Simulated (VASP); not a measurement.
Set up this calculation in VASP 6.6.1, as the native input.

```
Task                   : relaxation of cell and atoms
Functional             : PBE
Potentials or basis    : VASP PAW PBE potentials, release 64 (Sn_d, Te, O)
Cutoff                 : 600 eV
k mesh                 : 6 × 6 × 6
Occupations            : gaussian, width 0.1 eV
Spin                   : no spin polarisation
Dipole correction      : no
Further INCAR settings : ALGO = Normal; EDIFF = 1e-07; IBRION = 2; EDIFFG = -0.01; NSW = 100; ISIF = 3
```

The structure of Sn2Te3O lies in POSCAR:

```
Sn2Te3O
1.0
    3.5096076893      2.0262729442      3.6886755827
   -3.5096076893      2.0262729442      3.6886755827
    0.0000000000     -4.0525458883      3.6886755827
Sn Te O
2 3 1
Direct
    0.1336987417      0.1336987417      0.1336987417
    0.8663012583      0.8663012583      0.8663012583
    0.0000000000      0.5000000000      0.5000000000
    0.5000000000      0.0000000000      0.5000000000
    0.5000000000      0.5000000000      0.0000000000
    0.5000000000      0.5000000000      0.5000000000
```

The cell was generated, and may not be a known phase.

These files were run (other wordings do the same):

INCAR

```
PREC     = Accurate       # precision mode
ENCUT    = 600            # plane-wave cutoff, eV
EDIFF    = 1E-7           # SCF threshold, eV
ISMEAR   = 0              # smearing method
SIGMA    = 0.1            # smearing width, eV
LREAL    = F              # projectors in reciprocal space
LASPH    = T              # aspherical terms in the spheres
NELM     = 120            # most SCF steps
ALGO     = Normal         # electronic algorithm
ISIF     = 3              # what is computed and relaxed
LWAVE    = F              # write WAVECAR
LCHARG   = F              # write CHGCAR
GGA      = PE             # functional
IBRION   = 2              # ionic algorithm
NSW      = 100            # ionic steps
EDIFFG   = -0.01          # ionic threshold
GGA_COMPAT= F            
NELMIN   = 4
```

KPOINTS

```
regular mesh
0
Gamma
  6 6 6
```

Potentials or basis: VASP PAW PBE potentials, release 64 (Sn_d, Te, O).

The run is started by

```console
$ cat potpaw_PBE.64/Sn_d/POTCAR potpaw_PBE.64/Te/POTCAR potpaw_PBE.64/O/POTCAR > POTCAR
$ mpirun -np 1 vasp_std > vasp.out
```

It gave:

| Property | Result |
| --- | --- |
| Relaxed volume | 26.19 Å³/atom |
| Relaxed cell | a = 5.477 Å, b = 5.477 Å, c = 5.477 Å, α = 79.67°, β = 79.67°, γ = 79.67° |
| Space group after relaxing (to 0.1 Å) | R-3m (No. 166) |
| Energy gained by relaxing | 0.0 meV/atom |
| Ionic steps | 2 |
| Pressure after relaxing | 0.0 GPa |
| Band gap on the k mesh | zero (bands 26 and 27 overlap by 0.80 eV) |

Caveat: spin-orbit coupling is left out, which moves the levels of the heavy elements.

Run time: 9.9 min on 1 thread of Oxide Virtual Turin-like Processor, with other jobs on the host, peak memory 0.42 GiB.
